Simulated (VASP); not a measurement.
A run of VASP 6.6.1 is set up as follows.

INCAR

```
SYSTEM = TaOF
PREC = Accurate
ENCUT = 600
EDIFF = 1E-6
ISMEAR = 0
SIGMA = 0.1
LREAL = .False.
LASPH = .True.
NELM = 200
ALGO = Normal
ISIF = 2
LWAVE = .False.
LCHARG = .False.
ISPIN = 2
MAGMOM = 1 0 0
LORBIT = 11
LMAXMIX = 4
GGA = PE
NBANDS = 23
GGA_COMPAT = .False.
```

Contents of KPOINTS:

```
Automatic mesh
0
Gamma
  6 6 4
  0 0 0
```

POSCAR

```
TaOF
1.0
    2.9290422200      0.0000000000      0.0000000000
    0.0000000000      2.9290422200      0.0000000000
    0.0000000000      0.0000000000      4.0267409000
Ta O F
1 1 1
Direct
    0.0000000000      0.0000000000      0.0000000000
    0.5000000000      0.5000000000      0.0000000000
    0.0000000000      0.0000000000      0.5000000000
```

Potentials or basis: VASP PAW PBE potentials, release 64 (Ta_pv, O, F).

The run is started by

```bash
$ cat potpaw_PBE.64/Ta_pv/POTCAR potpaw_PBE.64/O/POTCAR potpaw_PBE.64/F/POTCAR > POTCAR
$ mpirun -np 1 vasp_std > vasp.out
```

Estimate the band gap on the k mesh.

zero (filled and empty bands overlap).

Predict the pressure.

19.2 GPa.

What does it give for the net moment?

0.00 μB per cell.

Stress tensor (GPa, compression positive):
```
15.45  0.00  0.00
 0.00 15.45  0.00
 0.00  0.00 26.71
```

Caveat: the k points lie up to 0.39 Å⁻¹ apart, too coarse for converged energies and pressures of a metal; spin-orbit coupling is left out, which moves the levels of the heavy elements.

The PBE single point behind this (3 atoms in its input) took 62 s on one MPI rank of Intel Xeon 8481C. The host was shared, so the time is rough.
